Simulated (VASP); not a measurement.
Runs of VASP 6.6.1 on MgS. It takes space group P6_3/mmc (No. 194, hexagonal). Conventional cell: a = 3.645 Å, b = 3.645 Å, c = 6.147 Å, α = 90.00°, β = 90.00°, γ = 120.00°. Within 3.4 Å of Mg (site symmetry -3m) lie 6 S at 2.61 Å and 2 Mg at 3.07 Å. S (site symmetry -6m2) has 6 Mg at 2.61 Å within 3.4 Å. 

```tsv
level	k mesh	cutoff (eV)	gap on the mesh (eV)	pressure (GPa)
PBEsol	3 × 3 × 2	600	(a)	-0.1
r2SCAN	6 × 6 × 2	660	(b)	-0.4
PBE	6 × 6 × 2	600	3.40	1.0
PBEsol	6 × 6 × 2	600	(c)	-1.0
```

Alike in all rows: task single point; potentials or basis VASP PAW PBE potentials, release 64 (Mg, S); no spin polarisation; cell as given; smearing gaussian 0.01 eV.

Q: Estimate the missing entries.

A: (a) 3.28; (b) 4.05; (c) 3.33.

Caveats: all runs use coarse meshes; the PAW data sets were made with another functional, which shifts forces and pressure a little (some runs).

A k mesh can miss the band edges.

Cost: 4 timed runs behind this (inputs of 4 atoms) took 13 to 99 s of wall time each, on one MPI rank of Intel Xeon Platinum 8375C (Ice Lake). The hosts were shared, so the times are rough.
